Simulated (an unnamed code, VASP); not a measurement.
## NiSb in VASP and in the unnamed code

File INCAR:

```
SYSTEM = NiSb
PREC = Accurate
ENCUT = 690
EDIFF = 1E-6
ISMEAR = -1
SIGMA = 0.05
LREAL = .False.
LASPH = .True.
NELM = 200
ALGO = Normal
ISIF = 2
LWAVE = .False.
LCHARG = .False.
ISPIN = 2
MAGMOM = 0 0 0.5 0.5
LORBIT = 11
NUPDOWN = 1.0
LMAXMIX = 4
GGA = PE
NBANDS = 45
GGA_COMPAT = .False.
```

File KPOINTS:

```
Automatic mesh
0
Gamma
  7 7 5
  0 0 0
```

Contents of POSCAR:

```
NiSb
1.0
    3.9280000000      0.0000000000      0.0000000000
   -1.9640000000      3.4017477861      0.0000000000
    0.0000000000      0.0000000000      5.1200000000
Sb Ni
2 2
Direct
    0.6666666667      0.3333333333      0.7500000000
    0.3333333333      0.6666666667      0.2500000000
    0.0000000000      0.0000000000      0.5000000000
    0.0000000000      0.0000000000      0.0000000000
```

input.yaml

```yaml
crystal:
  lattice:
    - [3.928, 0.0, 0.0]
    - [-1.964, 3.4017477861, 0.0]
    - [0.0, 0.0, 5.12]
  atoms:
    - { symbol: Sb, position: [0.6666666667, 0.3333333333, 0.75] }
    - { symbol: Sb, position: [0.3333333333, 0.6666666667, 0.25] }
    - { symbol: Ni, position: [0.0, 0.0, 0.5], spin: 0.5 }
    - { symbol: Ni, position: [0.0, 0.0, 0.0], spin: 0.5 }
hamiltonian:
  xc: pbe
  pseudopotentials: { kind: paw }
magnetization:
  spin_polarized: true
  initial_magnetization: 1.0
  spin_locking: { lock_magnetization: hard }
kpoints:
  mp_grid: { grid: [7, 7, 5] }
scf:
  occupations: { method: fermi_dirac, width: 0.05 }
  lower_state_search: "off"
output:
  forces: true
  stress: true
  eigenvalues: true
```

Alike in both runs: task single point; functional PBE; k mesh 7 × 7 × 5; occupations fermi-dirac, width 0.05 eV; collinear spin; fixed moment 1 μB.

```csv
,VASP,unnamed code
version,VASP 6.6.1,unnamed code
potentials or method,"VASP PAW PBE potentials, release 64 (Sb_d_GW, Ni_sv_GW)",unnamed-code PAW
plane-wave cutoff (eV),690,420
valence electrons in the cell,66,66
```

```csv
,VASP,unnamed code,unnamed code less VASP
pressure (GPa),4.6,4.9,+0.30
"traceless stress, the component that is largest in VASP (GPa)",-1.59,-1.59,-0.001
net moment per atom (μB),0.25,0.25,0.000
size of the moment on the site where the two differ most (μB),0.10,0.07,-0.028
```

Site moments also hang on the region over which each program counts them. The functional is the same, so the differences come from potentials, cutoffs and numerics.

Spin-orbit coupling is off throughout.

Time and hardware:

- unnamed code: 5.8 s of wall time on 2 threads of an Arm Neoverse V2, started by `dft run input.yaml --threads 2 --pin off --max-ram 5632MiB --backend cpu --events-out ev --progress --plain --runs-dir out`.

Each time is that of a single run on a host shared with other jobs, which can slow it. A time includes anything else that the run computed. The unnamed code was a development build.
